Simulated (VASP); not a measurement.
## SnSe2: single point with PBE

System: SnSe2, a slab with vacuum.

```
Sn Se
1.0
     3.95025    0.00000    0.00000
    -1.97512    3.42102    0.00000
     0.00000    0.00000   30.06503
Sn Se
1 2
Cartesian
  0.0000 0.0000 9.0000
  0.0000 2.2807 10.5355
  1.9751 1.1403 7.4645
```

This cell differs from its parent crystal: strain +3.0%.

```
Program                : VASP 6.6.1
Task                   : single point
Functional             : PBE
Potentials or basis    : VASP PAW PBE potentials, release 64 (Sn_d, Se)
Cutoff                 : 520 eV
k mesh                 : 12 × 12 × 1
Occupations            : fermi-dirac, width 0.02 eV
Spin                   : no spin polarisation
Dipole correction      : yes
Further INCAR settings : ALGO = Normal; EDIFF = 1e-06; NBANDS = 20
```

```yaml
Largest_force: 0.292 eV/Å
Band_gap_on_the_k_mesh: 0.94 eV (least direct gap 1.16 eV)
```

Forces on the atoms (eV/Å):
```
Sn   0.000  0.000  0.000
Se   0.000  0.000  0.292
Se   0.000  0.000 -0.292
```

Levels at points of the mesh, in eV from the valence-band top:
```tsv
k point	band 11	band 12	band 13	band 14	band 15	band 16
(0.00, 0.00, 0.00)	-0.53	-0.14	-0.14	1.38	2.90	4.50
(0.50, 0.00, 0.00)	-1.87	-0.37	-0.22	0.94	4.17	5.92
```

Run time: 4 min on 1 thread of Intel(R) Xeon(R) Platinum 8259CL CPU @ 2.50GHz (Skylake/Cascade Lake) (shared host), peak memory 0.54 GiB.

Caveat: the cell differs from its parent crystal (strain +3.0%); spin-orbit coupling is left out, which moves the levels of the heavy elements.
